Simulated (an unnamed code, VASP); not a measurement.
**AlGa3Sb2: VASP beside the unnamed code**

```xyz
6
Lattice="4.8343 0.0000 0.0000 0.0000 4.8343 0.0000 0.0000 0.0000 7.0169" Properties=species:S:1:pos:R:3 pbc="T T T"
Al    0.0000    0.0000    0.0000
Ga    2.4172    2.4172    0.0000
Ga    0.0000    0.0000    3.5085
Ga    2.4172    2.4172    3.5085
Sb    2.4172    0.0000    5.4565
Sb    0.0000    2.4172    1.5604
```

Alike in both runs: functional PBE; k mesh 4 × 4 × 3; occupations gaussian, width 0.2 eV; no spin polarisation.

The unnamed code relaxed the structure, and its values are those at the end. VASP's run is a single point on that final structure, the one shown.

|  | VASP | unnamed code |
| --- | --- | --- |
| version | VASP 6.6.1 | unnamed code |
| potentials or method | VASP PAW PBE potentials, release 64 (Al, Ga_d, Sb) | scalar-relativistic, plane waves, PAW |
| plane-wave cutoff (eV) | 500 | 420 |
| valence electrons in the cell | 52 | 72 |

|  | VASP | unnamed code | unnamed code less VASP |
| --- | --- | --- | --- |
| gap on the k mesh at the Fermi level (eV) | none | none | - |
| pressure (GPa) | 0.2 | 0.1 | -0.05 |
| rms of the force components (eV/Å) | 0.014 | 0.019 | +0.0046 |

A gap of «none» marks a metal or a gap that the smearing closes. VASP's potentials hold 52 valence electrons a cell and the unnamed code's 72, so a difference there can come from the potentials and not from the codes.

Neither program's run includes spin-orbit coupling.

Run times:

- unnamed code: 42 s of wall time on 1 thread of an Arm Neoverse V2, started by `dft run input.yaml --threads 1 --pin off --max-ram 2560MiB --backend cpu --events-out ev --progress --plain --runs-dir out`.

Each time is that of a single run on a shared host, so it is rough. The unnamed code's time covers its whole relaxation, of 6 steps. The unnamed code was a development build.
